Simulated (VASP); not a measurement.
Wanted: the native input for a VASP 6.6.1 run.

* Task: single point
* Functional: PBE
* Potentials or basis: VASP PAW PBE potentials, release 64 (Mg_sv, F)
* Cutoff: 840 eV
* k mesh: 6 × 6 × 8
* Occupations: fermi-dirac, width 0.02 eV
* Spin: no spin polarisation
* Dipole correction: no
* Further INCAR settings: ALGO = Normal; EDIFF = 1e-06; NBANDS = 33

The structure of MgF2 lies in POSCAR:

```
MgF2
1.0
    4.6975810551      0.0000000000      0.0000000000
    0.0000000000      4.6975810551      0.0000000000
    0.0000000000      0.0000000000      3.0929918976
Mg F
2 4
Direct
    0.5000000000      0.5000000000      0.5000000000
    0.0000000000      0.0000000000      0.0000000000
    0.6964323173      0.6964323173      0.0000000000
    0.8035676827      0.1964323173      0.5000000000
    0.3035676827      0.3035676827      0.0000000000
    0.1964323173      0.8035676827      0.5000000000
```

One way to write it, as run:

INCAR

```
  ALGO = Normal
  EDIFF = 1E-6
  ENCUT = 840
  GGA = PE
  GGA_COMPAT = False
  ISIF = 2
  ISMEAR = -1
  LASPH = True
  LCHARG = True
  LELF = True
  LREAL = False
  LVHAR = True
  LWAVE = False
  NBANDS = 33
  NELM = 120
  PREC = Accurate
  SIGMA = 0.02
```

KPOINTS

```
k-points
0
Gamma
  6 6 8
```

Potentials or basis: VASP PAW PBE potentials, release 64 (Mg_sv, F).

Command:

```sh
$ cat potpaw_PBE.64/Mg_sv/POTCAR potpaw_PBE.64/F/POTCAR > POTCAR
$ mpirun -np 1 vasp_std > vasp.out
```

It gave:

```yaml
Pressure: 0.0 GPa
Largest_force: 0.009 eV/Å
Band_gap_on_the_k_mesh: 6.82 eV
```

Wall time 2.5 min on 1 thread of Intel(R) Xeon(R) Platinum 8259CL CPU @ 2.50GHz (Skylake/Cascade Lake), on a shared host, peak memory 0.35 GiB.
